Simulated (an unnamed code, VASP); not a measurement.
## Two plane-wave programs on Os

```xyz
2
Lattice="2.6783 0.0000 0.0000 -1.3391 2.3195 0.0000 0.0000 0.0000 4.2315" Properties=species:S:1:pos:R:3 pbc="T T T"
Os    0.0000    1.5463    1.0579
Os    1.3391    0.7732    3.1736
```

Change from the starting cell: volume scaled by 0.94, PAW files.

Alike in both runs: task electric field gradients; functional PBE; k mesh 15 × 15 × 9; occupations fermi-dirac, width 0.05 eV; no spin polarisation.

|  | VASP | unnamed code |
| --- | --- | --- |
| version | VASP 6.6.1 | unnamed code |
| potentials or method | VASP PAW PBE potentials, release 64 (Os) | PAW with the unnamed code's default frozen-core files, scalar-relativistic |
| plane-wave cutoff (eV) | 520 | 420 |
| valence electrons in the cell | 16 | 32 |

```tsv
	VASP	unnamed code	unnamed code less VASP
pressure (GPa)	40.9	40.0	-0.84
traceless stress, the component that is largest in VASP (GPa)	1.94	2.02	+0.081
size of Vzz on the site where it differs most (V/Å²)	87.1	63.6	-23.44
```

Both programs put the cell under a high pressure, so it lies far from rest at this level. With one functional, cell and mesh, what is left measures potentials, basis and numerics. VASP's potentials hold 16 valence electrons a cell and the unnamed code's 32, so a difference there can come from the potentials and not from the codes.

Neither program's run includes spin-orbit coupling.

Time and hardware:

- unnamed code: 3.7 s of wall time on 1 thread of an Arm Neoverse V2, started by `dft run input.yaml --threads 1 --pin off --max-ram 3072MiB --backend cpu --events-out ev --progress --plain --runs-dir out`.

Each time is that of a single run on a host shared with other jobs, which can slow it. A time includes anything else that the run computed. The unnamed code was a development build. These times show the scale of the cost.
